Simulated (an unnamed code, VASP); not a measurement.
## C: VASP beside the unnamed code

```
C
1.0
     1.23248    0.71157    3.36094
    -1.23248    0.71157    3.36094
     0.00000   -1.42315    3.36094
C
2
Cartesian
  0.0000 -0.0150 1.7511
  0.0000 0.0150 8.3318
```

Change from the starting cell: mode 4 frozen in at +0.071 Å and mode 6 at -0.015 Å (largest displacements).

Alike in both runs: task single point; functional PBE; dispersion D3(BJ); k mesh 15 × 15 × 15; occupations gaussian, width 0.05 eV; no spin polarisation.

|  | VASP | unnamed code |
| --- | --- | --- |
| version | VASP 6.6.1 | unnamed code |
| potentials or method | VASP PAW PBE potentials, release 64 (C) | scalar-relativistic, plane waves, PAW |
| plane-wave cutoff (eV) | 520 | 520 |
| valence electrons in the cell | 8 | 8 |

The unnamed code gave:

| Item | Value |
| --- | --- |
| gap on the k mesh at the Fermi level (eV) | 0.04 |
| least direct gap on the mesh (eV) | 0.04 |
| pressure (GPa) | -0.7 |
| traceless stress, the component that is largest in VASP (GPa) | 3.80 |
| rms of the force components (eV/Å) | 1.642 |

What did VASP give for the same quantities?

gap on the k mesh at the Fermi level (eV): 0.04; least direct gap on the mesh (eV): 0.04; pressure (GPa): -0.2; traceless stress, the component that is largest in VASP (GPa): 4.11; rms of the force components (eV/Å): 1.638.

Atom by atom the forces differ by 0.006 eV/Å (rms over components).

How long it took:

|  | VASP | unnamed code |
| --- | --- | --- |
| wall time | not given | 4.7 s |
| run on | 1 core | 1 thread |
| processor | AMD EPYC 9R45 (Zen 5) | AMD EPYC 9R45 (Zen 5) |
| launch command | `mpirun -np 1 vasp_std > vasp.out` | `dft run input.yaml --threads 1 --pin off --max-ram 2048MiB --backend cpu --events-out ev --progress --plain --runs-dir out` |

Each time is that of a single run on a shared host, so it is rough. A run may also have computed things that aren't shown. The unnamed code was a development build. These times show the scale of the cost.
